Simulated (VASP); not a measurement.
Write the native input for VASP 6.6.1 that does the following.

| Item | Value |
| --- | --- |
| Task | single point |
| Functional | PBEsol |
| Potentials or basis | VASP PAW PBE potentials, release 64 (Ac, Cl) |
| Cutoff | 520 eV |
| k mesh | 6 × 6 × 6 |
| Occupations | gaussian, width 0.05 eV |
| Spin | no spin polarisation |
| Dipole correction | no |
| Further INCAR settings | ALGO = Normal; EDIFF = 1e-06; NBANDS = 26 |

The structure of AcCl lies in POSCAR:

```
AcCl
1.0
    2.2055605523      1.2733809786      9.8904181435
   -2.2055605523      1.2733809786      9.8904181435
    0.0000000000     -2.5467619571      9.8904181435
Ac Cl
2 2
Direct
    0.2210100000      0.2210100000      0.2210100000
    0.7789900000      0.7789900000      0.7789900000
    0.3843000000      0.3843000000      0.3843000000
    0.6157000000      0.6157000000      0.6157000000
```

The input as run:

INCAR

```
SYSTEM = AcCl
PREC = Accurate ; ENCUT = 520
EDIFF = 1E-6 ; ISMEAR = 0
SIGMA = 0.05 ; LREAL = .FALSE.
LASPH = .TRUE. ; NELM = 100
ALGO = Normal ; ISIF = 2
LWAVE = .FALSE. ; LCHARG = .FALSE.
GGA = PS ; NBANDS = 26
```

KPOINTS

```
Automatic mesh
0
G
  6 6 6
  0 0 0
```

Potentials or basis: VASP PAW PBE potentials, release 64 (Ac, Cl).

The run is started by

```console
$ cat potpaw_PBE.64/Ac/POTCAR potpaw_PBE.64/Cl/POTCAR > POTCAR
$ mpirun -np 1 vasp_std > vasp.out
```

It gave:

```json
{"Pressure": "-3.2 GPa", "Largest force": "0.402 eV/Å", "Band gap on the k mesh": "0.01 eV"}
```

Caveat: the cell stands under tension; the smearing spreads over this small gap; the PAW data sets were made with another functional, which shifts forces and pressure a little; spin-orbit coupling is left out, which moves the levels of the heavy elements.

Wall time 20 min on 1 thread of Intel(R) Xeon(R) Platinum 8259CL CPU @ 2.50GHz (Skylake/Cascade Lake), with other jobs on the host, peak memory 0.93 GiB.
